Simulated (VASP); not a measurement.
Wanted: the native input for a VASP 6.6.1 run.

```yaml
Task: single point
Functional: PBE
Potentials_or_basis: VASP PAW PBE potentials, release 64 (Ta_pv, Ge_d, Mo_sv)
Cutoff: 500 eV
k_mesh: 4 × 4 × 4
Occupations: gaussian, width 0.2 eV
Spin: no spin polarisation
Dipole_correction: no
Further_INCAR_settings: ALGO = Normal; EDIFF = 1e-06; NBANDS = 38
```

The structure of Ta3GeMo lies in POSCAR:

```
Ta3GeMo
1.0
    4.8141045393      0.0000000000      0.0000000000
    0.0000000000      4.8141045393      0.0000000000
    0.0000000000      0.0000000000      4.8141045393
Ta Ge Mo
3 1 1
Direct
    0.5000000000      0.5000000000      0.0000000000
    0.0000000000      0.5000000000      0.5000000000
    0.5000000000      0.0000000000      0.5000000000
    0.0000000000      0.0000000000      0.0000000000
    0.5000000000      0.5000000000      0.5000000000
```

The cell was generated, and may not be a known phase.

The input as run:

INCAR

```
PREC = Accurate
ENCUT = 500
EDIFF = 1E-6
ISMEAR = 0
SIGMA = 0.2
LREAL = False
LASPH = True
NELM = 120
ALGO = Normal
ISIF = 2
LWAVE = False
LCHARG = False
GGA = PE
NBANDS = 38
GGA_COMPAT = False
```

KPOINTS

```
regular mesh
0
Gamma
  4 4 4
```

Potentials or basis: VASP PAW PBE potentials, release 64 (Ta_pv, Ge_d, Mo_sv).

Launch:

```sh
$ cat potpaw_PBE.64/Ta_pv/POTCAR potpaw_PBE.64/Ge_d/POTCAR potpaw_PBE.64/Mo_sv/POTCAR > POTCAR
$ mpirun -np 1 vasp_std > vasp.out
```

Results of the run:

```
Pressure               : 0.5 GPa
Band gap on the k mesh : zero (an odd number of electrons rules out a gap without spin polarisation)
```

Caveat: spin-orbit coupling is left out, which moves the levels of the heavy elements.

Wall time 39 s on 1 thread of Intel Xeon 8481C (shared host), peak memory 0.22 GiB.
